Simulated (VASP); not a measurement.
Wanted: the native input for a VASP 6.6.1 run.

- Task: single point
- Functional: PBE
- Potentials or basis: VASP PAW PBE potentials, release 64 (Si, C)
- Cutoff: 520 eV
- k mesh: 2 × 2 × 2, shifted
- Occupations: fermi-dirac, width 0.01 eV
- Spin: no spin polarisation
- Dipole correction: no
- Further INCAR settings: LREAL = Auto; ALGO = Normal; EDIFF = 1e-06; NBANDS = 88

The structure of Si16C17 (a cell with a defect) lies in POSCAR:

```
Si16C17
1.0
   -4.3797050000      4.3797050000     -4.3797050000
    4.3797050000      4.3797050000      4.3797050000
    4.3797050000     -4.3797050000     -4.3797050000
Si C
16 17
Direct
   -0.0046106500     -0.0078916000      0.7466236700
   -0.0041595200      0.2363141700      0.4979347100
    0.0786758500      0.5397347000      0.3207395300
   -0.0148899400      0.7278027000     -0.0137875300
    0.2479308500     -0.0126577800      0.4958846200
    0.2505417100      0.2371398200      0.2480694000
    0.2351353000      0.4899709000     -0.0008367600
    0.2489484500      0.7456045800      0.7569134500
    0.4934711300     -0.0108838700      0.2418884400
    0.4795697000      0.2381435400     -0.0149762000
    0.4915377900      0.4912063300      0.7425892300
    0.5167612600      0.7531059700      0.5080327500
    0.7452831500     -0.0028418400     -0.0029079500
    0.7417796700      0.2470903500      0.7360612900
    0.7422317100      0.4916627900      0.4866746700
    0.7382888900      0.7394390700      0.2427252400
   -0.0050736900     -0.0063663600     -0.0032831800
   -0.0073182500      0.2381175800      0.7443469400
    0.0016590800      0.4918039300      0.5090096700
   -0.0185785000      0.7307859300      0.2364134500
    0.2380811100     -0.0145622700      0.7410481100
    0.2428086200      0.2345210500      0.4937677900
    0.2861125500      0.5015247100      0.2694463700
    0.2417452800      0.7405477000     -0.0014937000
    0.4933988100     -0.0128423100      0.4865858200
    0.4959702900      0.2380710400      0.2388841900
    0.4876678700      0.4919202000     -0.0077880100
    0.4964344900      0.7460232000      0.7494665000
    0.7454249400     -0.0072578800      0.2451108200
    0.7085112300      0.2263341800     -0.0381431000
    0.7331944700      0.4915351100      0.7277322800
    0.7554663800      0.7471058800      0.4974307300
   -0.0971741200      0.4413927400      0.0555700800
```

The input as run:

INCAR

```
PREC = Accurate
ENCUT = 520
EDIFF = 1E-6
ISMEAR = -1
SIGMA = 0.01
LREAL = Auto
LASPH = T
NELM = 120
ALGO = Normal
ISIF = 2
LWAVE = F
LCHARG = F
GGA = PE
NBANDS = 88
GGA_COMPAT = F
```

KPOINTS

```
Automatic mesh
0
Gamma
  2 2 2
  0.5 0.5 0.5
```

Potentials or basis: VASP PAW PBE potentials, release 64 (Si, C).

The run is started by

```sh
$ cat potpaw_PBE.64/Si/POTCAR potpaw_PBE.64/C/POTCAR > POTCAR
$ mpirun -np 1 vasp_std > vasp.out
```

Results of the run:

| Property | Result |
| --- | --- |
| Pressure | 5.3 GPa |
| Largest force | 0.405 eV/Å |
| Band gap on the k mesh | 1.16 eV |

It took 5.3 min on 1 thread of Oxide Virtual Turin-like Processor (shared host), peak memory 0.38 GiB.
